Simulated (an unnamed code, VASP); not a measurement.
## One calculation of GaAs, two programs

INCAR

```
SYSTEM = GaAs
  PREC = Accurate
  ENCUT = 520
  EDIFF = 1E-6
  ISMEAR = 0
  SIGMA = 0.05
  LREAL = .False.
  LASPH = .True.
  NELM = 100
  ALGO = Normal
  ISIF = 2
  LWAVE = .False.
  LCHARG = .False.
  GGA = PS
  NBANDS = 16
```

Contents of KPOINTS:

```
Automatic mesh
0
Gamma
  10 10 10
  0 0 0
```

POSCAR

```
GaAs
1.0
    0.0282952819      2.8295281948      2.8295281948
    2.8578234767      0.0000000000      2.8578234767
    2.8295281948      2.8295281948      0.0282952819
Ga As
1 1
Direct
    0.0000000000      0.0000000000      0.0000000000
    0.7500000000      0.7500000000      0.7500000000
```

Input for the unnamed code:

```yaml
crystal:
  lattice:
    - [0.0282952819, 2.8295281948, 2.8295281948]
    - [2.8578234767, 0.0, 2.8578234767]
    - [2.8295281948, 2.8295281948, 0.0282952819]
  atoms:
    - { symbol: Ga, position: [0.0, 0.0, 0.0] }
    - { symbol: As, position: [0.75, 0.75, 0.75] }
basis:
  ecutwfc: 420
  ecutrho_ratio: 4
kpoints:
  mp_grid: { grid: [10, 10, 10] }
hamiltonian:
  xc: pbesol
scf:
  occupations: { method: gaussian, width: 0.05 }
output:
  forces: true
  stress: true
  eigenvalues: true
```

Change from the starting cell: strain e5 = +0.02, atoms carried along.

Alike in both runs: task single point; functional PBEsol; k mesh 10 × 10 × 10; occupations gaussian, width 0.05 eV; no spin polarisation.

```csv
,VASP,unnamed code
version,VASP 6.6.1,unnamed code
potentials or method,"VASP PAW PBE potentials, release 64 (Ga_d, As), cutoff 520 eV","scalar-relativistic, plane waves, PAW"
valence electrons in the cell,18,28
```

|  | VASP | unnamed code | unnamed code less VASP |
| --- | --- | --- | --- |
| gap on the k mesh at the Fermi level (eV) | 0.40 | 0.39 | -0.014 |
| least direct gap on the mesh (eV) | 0.40 | 0.39 | -0.014 |
| pressure (GPa) | 0.2 | 0.0 | -0.16 |
| traceless stress, the component that is largest in VASP (GPa) | -1.51 | -1.50 | +0.005 |
| rms of the force components (eV/Å) | 0.084 | 0.083 | -0.0008 |

VASP's potentials were made for PBE, not for PBEsol. Atom by atom the forces differ by 0.001 eV/Å (rms over components). VASP's potentials hold 18 valence electrons a cell and the unnamed code's 28, so a difference there can come from the potentials and not from the codes.
